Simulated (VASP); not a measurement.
The system is TePb.

```
CELL_PARAMETERS angstrom
0.00000 3.27090 3.27090
3.27090 0.00000 3.27090
3.27090 3.27090 0.00000
ATOMIC_POSITIONS crystal
Te 0.00000 0.00000 0.00000
Pb 0.50000 0.50000 0.50000
```

```yaml
Program: VASP 6.6.1
Task: relaxation of cell and atoms
Functional: LDA
Potentials_or_basis: VASP PAW LDA potentials, release 64 (Te, Pb_d)
Cutoff: 500 eV
k_mesh: 8 × 8 × 8
Occupations: gaussian, width 0.02 eV
Spin: no spin polarisation
```

At the start: pressure -3.0 GPa; volume 34.99 Å³/atom.

How do energy, volume and symmetry change on relaxing?

Over 3 steps the energy falls by 25.0 meV/atom and the volume is 32.52 Å³/atom (-7.1 %); space group Fm-3m (No. 225, to 0.1 Å) before and after.

Step by step:
| step | energy change (eV) | largest force (eV/Å) | pressure (GPa) | volume (Å³) |
| --- | --- | --- | --- | --- |
| 1 | 0.0000 | 0.0000 | -3.04 | 69.99 |
| 2 | -0.0439 | 0.0000 | 1.27 | 63.48 |
| 3 | -0.0500 | 0.0000 | 0.00 | 65.05 |

Final structure:
```
Te Pb
1.0
     0.00000    3.19205    3.19205
     3.19205    0.00000    3.19205
     3.19205    3.19205    0.00000
Te Pb
1 1
Cartesian
  0.0000 0.0000 0.0000
  3.1921 3.1921 3.1921
```

Cost: the LDA cell relaxation behind this (2 atoms in its input) took 31 s of wall time on one MPI rank of Intel Xeon 8481C. The command was `mpirun -np 1 vasp_std > vasp.out`. The host was shared with other jobs.
